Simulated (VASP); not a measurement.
# LaAl3N2 (I4/mmm) in VASP: single point with PBE

Aim: the single point of LaAl3N2 with PBE.

Program: VASP 6.6.1. These are calculated values, not measurements. Logs are shortened: lines on timing, memory, paths and dates and some standing lists are left out, and cuts for length are marked.

### 1 The cell of the first run

The structure is tetragonal, space group I4/mmm (No. 139). The conventional cell has a = 4.157 Å, b = 4.157 Å, c = 10.463 Å, α = 90.00°, β = 90.00°, γ = 90.00°. La (site symmetry 4/mmm) has 2 N at 2.54 Å and 12 Al at 2.94 to 3.34 Å within 3.4 Å. Within 2.8 Å of Al (site symmetry -4m2) lie 4 N at 2.08 Å. Within 3.5 Å of Al (site symmetry 4/mmm) lie 2 N at 2.69 Å and 4 La at 2.94 Å and 8 Al at 3.34 Å. Within 2.8 Å of N (site symmetry 4mm) lie 5 Al at 2.08 to 2.69 Å and 1 La at 2.54 Å.

The cell was generated, and may not be a known phase.

### 2 Single point, PBE

The input, INCAR:

```
SYSTEM = LaAl3N2
  ALGO = Normal
  EDIFF = 1E-6
  ENCUT = 600
  GGA = PE
  GGA_COMPAT = .False.
  ISIF = 2
  ISMEAR = 0
  LASPH = .True.
  LCHARG = .False.
  LMAXMIX = 6
  LREAL = .False.
  LWAVE = .False.
  NBANDS = 24
  NELM = 200
  PREC = Accurate
  SIGMA = 0.2
```

The input, KPOINTS:

```
k-points
0
Gamma
  6 6 6
  0 0 0
```

The input, POSCAR:

```
LaAl3N2
1.0
   -2.0784384486      2.0784384486      5.2316545325
    2.0784384486     -2.0784384486      5.2316545325
    2.0784384486      2.0784384486     -5.2316545325
La Al N
1 3 2
Direct
    0.0000000000      0.0000000000      0.0000000000
    0.7500000000      0.2500000000      0.5000000000
    0.5000000000      0.5000000000      0.0000000000
    0.2500000000      0.7500000000      0.5000000000
    0.7569058548      0.7569058548      0.0000000000
    0.2430941452      0.2430941452      0.0000000000
```

Potentials or basis: VASP PAW PBE potentials, release 64 (La, Al, N).

On the command line:

```console
cat potpaw_PBE.64/La/POTCAR potpaw_PBE.64/Al/POTCAR potpaw_PBE.64/N/POTCAR > POTCAR
mpirun -np 1 vasp_std > vasp.out
```

OUTCAR:

```text
SYSTEM = LaAl3N2
   EDIFF = 1E-6
   ENCUT = 600
   GGA = PE
   ISIF = 2
   ISMEAR = 0
   LASPH = .True.
   LREAL = .False.
   NELM = 200
   PREC = Accurate

 ion  position               nearest neighbor table
   1  0.000  0.000  0.000-   5 2.54   6 2.54   3 2.94   3 2.94   3 2.94   3 2.94   2 3.34   2 3.34
                             4 3.34   2 3.34   2 3.34   4 3.34   4 3.34   4 3.34
   2  0.750  0.250  0.500-   5 2.08   6 2.08   5 2.08   6 2.08   4 2.94   4 2.94   4 2.94   4 2.94
                             3 3.34   1 3.34   1 3.34   3 3.34   3 3.34   1 3.34   3 3.34   1 3.34
   3  0.500  0.500  0.000-   1 2.94   1 2.94   1 2.94   1 2.94   4 3.34   2 3.34   4 3.34   2 3.34
                             4 3.34   4 3.34   2 3.34   2 3.34
   4  0.250  0.750  0.500-   5 2.08   6 2.08   5 2.08   6 2.08   2 2.94   2 2.94   2 2.94   2 2.94
                             3 3.34   1 3.34   1 3.34   1 3.34   3 3.34   3 3.34   3 3.34   1 3.34
   5  0.757  0.757  0.000-   2 2.08   4 2.08   2 2.08   4 2.08   1 2.54
   6  0.243  0.243  0.000-   2 2.08   4 2.08   2 2.08   4 2.08   1 2.54

  LATTYP: Found a body centered tetragonal cell.
 ALAT       =     4.1568768972
 C/A-ratio  =     2.5171082338

  Lattice vectors:

 A1 = (  -2.0784384486,   2.0784384486,   5.2316545325)
 A2 = (   2.0784384486,  -2.0784384486,   5.2316545325)
 A3 = (   2.0784384486,   2.0784384486,  -5.2316545325)

Analysis of symmetry for initial positions (statically):
=====================================================================
 Subroutine PRICEL returns:
 Original cell was already a primitive cell.

 Routine SETGRP: Setting up the symmetry group for a
 body centered tetragonal supercell.

 Subroutine GETGRP returns: Found 16 space group operations
 (whereof 16 operations were pure point group operations)
 out of a pool of 16 trial point group operations.

The static configuration has the point symmetry D_4h.

Analysis of symmetry for dynamics (positions and initial velocities):
=====================================================================
 Subroutine PRICEL returns:
 Original cell was already a primitive cell.

 Routine SETGRP: Setting up the symmetry group for a
 body centered tetragonal supercell.

 Subroutine GETGRP returns: Found 16 space group operations
 (whereof 16 operations were pure point group operations)
 out of a pool of 16 trial point group operations.

The dynamic configuration has the point symmetry D_4h.

 Subroutine INISYM returns: Found 16 space group operations
 (whereof 16 operations are pure point group operations),
 and found     1 'primitive' translations

----------------------------------------------------------------------------------------

                                     Primitive cell

  volume of cell :      90.4010

  direct lattice vectors                    reciprocal lattice vectors
    -2.078438449  2.078438449  5.231654533     0.000000000  0.240565219  0.095572060
     2.078438449 -2.078438449  5.231654533     0.240565219  0.000000000  0.095572060
     2.078438449  2.078438449 -5.231654533     0.240565219  0.240565219  0.000000000

  length of vectors
     6.000835102  6.000835102  6.000835102     0.258854482  0.258854482  0.340210595

  position of ions in fractional coordinates (direct lattice)
     0.000000000  0.000000000  0.000000000
     0.750000000  0.250000000  0.500000000
     0.500000000  0.500000000  0.000000000
     0.250000000  0.750000000  0.500000000
     0.756905855  0.756905855  0.000000000
     0.243094145  0.243094145  0.000000000

  ion indices of the primitive-cell ions
   primitive index   ion index
                 1           1
                 2           2
                 3           3
                 4           4
                 5           5
                 6           6

----------------------------------------------------------------------------------------

 KPOINTS: k-points

Automatic generation of k-mesh.
 Grid dimensions read from file:
 generate k-points for:    6    6    6

 Generating k-lattice:

  Cartesian coordinates                     Fractional coordinates (reciprocal lattice)
     0.000000000  0.040094203  0.015928677     0.166666667  0.000000000  0.000000000
     0.040094203  0.000000000  0.015928677     0.000000000  0.166666667  0.000000000
     0.040094203  0.040094203  0.000000000     0.000000000  0.000000000  0.166666667

  Length of vectors
     0.043142414  0.043142414  0.056701766

  Shift w.r.t. Gamma in fractional coordinates (k-lattice)
     0.000000000  0.000000000  0.000000000

 Subroutine IBZKPT returns following result:
 ===========================================

 Found     30 irreducible k-points:

 Following reciprocal coordinates:
            Coordinates               Weight
  0.000000  0.000000  0.000000      1.000000
  0.166667  0.000000 -0.000000      8.000000
  0.333333  0.000000 -0.000000      8.000000
  0.500000  0.000000  0.000000      4.000000
  0.166667  0.166667  0.000000      8.000000
  0.333333  0.166667 -0.000000     16.000000
[... 16 lines left out ...]
 -0.333333 -0.333333  0.166667      8.000000
 -0.166667 -0.333333  0.166667      8.000000
 [... further k-points ...]
   k-points           NKPTS =     30   k-points in BZ     NKDIM =     30   number of bands    NBANDS=     24
   number of dos      NEDOS =    301   number of ions     NIONS =      6
   total plane-waves  NPLWV = 110592
   dimension x,y,z NGX =    48 NGY =   48 NGZ =   48
   dimension x,y,z NGXF=    96 NGYF=   96 NGZF=   96
   ions per type =               1   3   2
   NGX,Y,Z   is equivalent  to a cutoff of  13.30, 13.30, 13.30 a.u.
   NGXF,Y,Z  is equivalent  to a cutoff of  26.60, 26.60, 26.60 a.u.
 SYSTEM =  LaAl3N2
   PREC   = accura    normal or accurate (medium, high low for compatibility)
   ISTART =      0    job   : 0-new  1-cont  2-samecut
   ICHARG =      2    charge: 1-file 2-atom 10-const
   ISPIN  =      1    spin polarized calculation?
   LNONCOLLINEAR =      F non collinear calculations
   LSORBIT =      F    spin-orbit coupling
   LASPH  =      T    aspherical Exc in radial PAW
   ENCUT  =  600.0 eV  44.10 Ry    6.64 a.u.  11.99 11.99 11.99*2*pi/ulx,y,z
   NELM   =    200;   NELMIN=  2; NELMDL= -5     # of ELM steps
   EDIFF  = 0.1E-05   stopping-criterion for ELM
   LREAL  =      F    real-space projection
   EDIFFG = 0.1E-04   stopping-criterion for IOM
   NSW    =      0    number of steps for IOM
   IBRION =     -1    ionic relax: 0-MD 1-quasi-New 2-CG
   NFREE  =      0    steps in history (QN), initial steepest desc. (CG)
   ISIF   =      2    stress and relaxation
   ISYM   =      2    0-nonsym 1-usesym 2-fastsym
   POTIM  = 0.5000    time-step for ionic-motion
   TEBEG  =    0.0;   TEEND  =   0.0 temperature during run
   PSTRESS=    0.0 pullay stress
   NELECT =      30.0000    total number of electrons
   NUPDOWN=      -1.0000    fix difference up-down
   EMIN   =  10.00;   EMAX   =-10.00  energy-range for DOS
   EFERMI =   0.00;   METHOD = LEGACY
   ISMEAR =     0;   SIGMA  =   0.20  broadening in eV -4-tet -1-fermi 0-gaus
   EFERMI_NEDOS =   21; number of points for ismear=-14 and -15
   IALGO  =     38    algorithm
   IMIX   =      4    mixing-type and parameters
     AMIX     =   0.40;   BMIX     =  1.00
     AMIX_MAG =   1.60;   BMIX_MAG =  1.00
  volume/ion in A,a.u.               =      15.07       101.68
  Fermi-wavevector in a.u.,A,eV,Ry     =   1.133420  2.141853 17.478594  1.284640
  Thomas-Fermi vector in A             =   2.270122
   LORBIT       =      0    0 simple, 1 ext, 2 COOP (PROOUT), +10 PAW based schemes
   GGA     = PE    functional components
   LHFCALC =     F    Hartree Fock is set to
   AEXX    =    0.0000 exact exchange contribution
   IVDW    =     0    specifies the selected vdW correction
   LEPSILON=     F    determine dielectric tensor
   LRPA    =     F    only Hartree local field effects (RPA)
 non-spin polarized calculation
 Gauss-broadening in eV      SIGMA  =   0.20
  energy-cutoff  :      600.00
  volume of cell :       90.40
 maximum number of plane-waves:      3044
   NGX = 23   NGY = 23   NGZ = 23

 number of electron      30.0000000 magnetization

 Free energy of the ion-electron system (eV)
  ---------------------------------------------------
  ext. energy  EPLUGINS =         0.00000000
  ---------------------------------------------------
  free energy    TOTEN  =       -34.79486127 eV

  energy without entropy =      -34.73787609  energy(sigma->0) =      -34.76636868

 E-fermi :   8.6282     XC(G=0): -10.6638

 val. band max:        8.6164033456   @ k =  -0.1667  -0.1667   0.1667
 cond. band min:       8.6768871563   @ k =   0.5000   0.5000   0.1667
 fundamental gap:      0.0604838107
 Fermi energy:         8.6282257936

 k-point     1 :       0.0000    0.0000    0.0000
  band No.  band energies     occupation
      1     -23.1051      2.00000
      2      -7.8258      2.00000
      3      -7.7471      2.00000
      4      -6.9006      2.00000
      5      -6.9006      2.00000
      6      -4.7341      2.00000
[... 16 lines left out ...]
     23      11.7744      0.00000
     24      12.1041      0.00000

 k-point     2 :       0.1667    0.0000   -0.0000
  band No.  band energies     occupation
      1     -23.0984      2.00000
      2      -8.0546      2.00000
      3      -7.4086      2.00000
      4      -6.9917      2.00000
      5      -6.8892      2.00000
      6      -4.8705      2.00000
[... 16 lines left out ...]
     23      11.7699      0.00000
     24      12.0201      0.00000

 k-point     3 :       0.3333    0.0000   -0.0000
  band No.  band energies     occupation
      1     -23.0848      2.00000
      2      -8.1801      2.00000
      3      -7.3085      2.00000
      4      -6.8711      2.00000
      5      -6.8661      2.00000
      6      -5.1882      2.00000
[... 16 lines left out ...]
     23      11.9175      0.00000
     24      12.0270      0.00000
[... 514 lines left out ...]
 k-point    23 :      -0.3333   -0.3333    0.1667
  band No.  band energies     occupation
      1     -23.0909      2.00000
      2      -8.5524      2.00000
      3      -7.0395      2.00000
      4      -7.0095      2.00000
      5      -6.3299      2.00000
      6      -5.2672      2.00000
[... 16 lines left out ...]
     23      11.8636      0.00000
     24      11.9041      0.00000

 k-point    24 :      -0.1667   -0.3333    0.1667
  band No.  band energies     occupation
      1     -23.0976      2.00000
      2      -8.4904      2.00000
      3      -7.0406      2.00000
      4      -6.8933      2.00000
      5      -6.6768      2.00000
      6      -5.0479      2.00000
[... 16 lines left out ...]
     23      11.7628      0.00000
     24      11.9750      0.00000

 [... further k-points ...]

------------------------ aborting loop because EDIFF is reached ----------------------------------------

  FORCE on cell =-STRESS in cart. coord.  units (eV):
  Direction    XX          YY          ZZ          XY          YZ          ZX
  --------------------------------------------------------------------------------------
  -------------------------------------------------------------------------------------
  Total       -0.1809607     -0.1809607      0.2460338      0.0000000     -0.0000000      0.0000000
  in kB       -3.2071656     -3.2071656      4.3604574      0.0000000     -0.0000000      0.0000000
  external PRESSURE =      -0.6846246 kB  Pullay stress =       0.0000000 kB

 VOLUME and BASIS-vectors are now :
 -----------------------------------------------------------------------------
  energy-cutoff  :      600.00
  volume of cell :       90.40
      direct lattice vectors                 reciprocal lattice vectors
    -2.078438449  2.078438449  5.231654533     0.000000000  0.240565219  0.095572060
     2.078438449 -2.078438449  5.231654533     0.240565219  0.000000000  0.095572060
     2.078438449  2.078438449 -5.231654533     0.240565219  0.240565219  0.000000000

 POSITION                                       TOTAL-FORCE (eV/Angst)
 -----------------------------------------------------------------------------------
      0.00000      0.00000      0.00000         0.000000      0.000000      0.000000
      0.00000      2.07844      2.61583         0.000000      0.000000     -0.000000
      0.00000      0.00000      5.23165         0.000000      0.000000     -0.000000
      2.07844      0.00000      2.61583         0.000000      0.000000     -0.000000
      0.00000      0.00000      7.91974        -0.000000     -0.000000     -0.030848
      0.00000      0.00000      2.54357        -0.000000     -0.000000      0.030848
 -----------------------------------------------------------------------------------
    total drift:                               -0.000000     -0.000000      0.000000

  FREE ENERGIE OF THE ION-ELECTRON SYSTEM (eV)
  ---------------------------------------------------
  free  energy   TOTEN  =       -34.7948612690 eV

  energy  without entropy=      -34.7378760908  energy(sigma->0) =      -34.76636868
```

Wall time 2.2 min (1 thread of Intel Xeon 8481C, shared host); peak memory 0.4 GiB.

What came out:

| Item | Value |
| --- | --- |
| Free energy | -34.7949 eV |
| Pressure | -0.1 GPa |
| Largest force | 0.031 eV/Å |
| Band gap on the k mesh | zero (bands 15 and 16 overlap by 0.49 eV) |

Forces on the atoms (eV/Å):
```
La   0.000  0.000  0.000
Al   0.000  0.000  0.000
Al   0.000  0.000  0.000
Al   0.000  0.000  0.000
N    0.000  0.000 -0.031
N    0.000  0.000  0.031
```

Stress tensor (GPa, compression positive):
```
-0.32  0.00  0.00
 0.00 -0.32  0.00
 0.00  0.00  0.44
```

Caveat: spin-orbit coupling is left out, which moves the levels of the heavy elements.

The gap in the log of VASP goes by the Fermi energy; the results here count the filled bands.